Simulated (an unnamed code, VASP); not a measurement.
This is a calculation of I for VASP 6.6.1.

The input INCAR:

```
PREC = Accurate ; ENCUT = 600
EDIFF = 1E-6 ; ISMEAR = -1
SIGMA = 0.05 ; LREAL = F
LASPH = T ; NELM = 60
ALGO = Normal ; ISIF = 3
LWAVE = F ; LCHARG = F
GGA = RP ; IVDW = 12
IBRION = 2 ; NSW = 80
EDIFFG = -0.02
```

File KPOINTS:

```
regular mesh
0
Gamma
  9 9 9
```

Contents of POSCAR:

```
I
1.0
    0.0000000000      2.3656004428      3.9098401324
    2.1922454667      0.0000000000      3.9098401324
    2.1922454667      2.3656004428      0.0000000000
I
1
Direct
    0.0000000000      0.0000000000      0.0000000000
```

Potentials or basis: VASP PAW PBE potentials, release 64 (I).

Run with:

```bash
$ cat potpaw_PBE.64/I/POTCAR > POTCAR
$ mpirun -np 1 vasp_std > vasp.out
```

Q: Translate it to the unnamed code. Potentials there: all-electron LAPW, scalar-relativistic.

A: As run (the cutoff follows the program's own potentials):

The input input.yaml:

```yaml
crystal:
  lattice:
    - [0.0, 2.3656004428, 3.9098401324]
    - [2.1922454667, 0.0, 3.9098401324]
    - [2.1922454667, 2.3656004428, 0.0]
  atoms:
    - { symbol: I, position: [0.0, 0.0, 0.0] }
kpoints:
  mp_grid: { grid: [9, 9, 9] }
scf:
  occupations: { method: fermi_dirac, width: 0.05 }
hamiltonian:
  xc: rpbe
  dispersion: d3bj
  pseudopotentials: { kind: all_electron, lapw: { basis_error: 0.001 } }
output:
  forces: true
  stress: true
relax:
  f_tol: 0.02
  max_steps: 60
  cell: {}
```

Potentials or basis: all-electron LAPW, scalar-relativistic.

Launch:

```console
$ dft run input.yaml --threads 1 --pin off --max-ram 3072MiB --backend cpu --events-out ev --progress --plain --runs-dir out
```

Both were run:

|  | VASP | unnamed code | unnamed code less VASP |
| --- | --- | --- | --- |
| gap on the k mesh at the Fermi level, each at its own relaxed structure (eV) | none | none | - |
| relaxed volume (Å³/atom) | 26.10 | 26.15 | +0.051 |
| relaxed length of the cell vector where the two differ most in proportion (Å) | 3.006 | 3.009 | +0.0033 |

VASP's potentials were made for PBE, not for RPBE. A gap of «none» marks a metal or a gap that the smearing closes. The unnamed code ran all-electron here, and VASP with PAW potentials.

Spin-orbit coupling is off throughout. Noted on VASP's run: the volume moved by over 15 %. Noted on the unnamed code's run: the volume moved by over 15 %.

How long it took:

- unnamed code: 74 s of wall time on 1 thread of an Intel Xeon Platinum 8488C (Sapphire Rapids), started by `dft run input.yaml --threads 1 --pin off --max-ram 3072MiB --backend cpu --events-out ev --progress --plain --runs-dir out`.

Each time is that of a single run on a shared host, so it is rough. The unnamed code's time covers its whole relaxation, of 16 steps. The unnamed code was a development build.
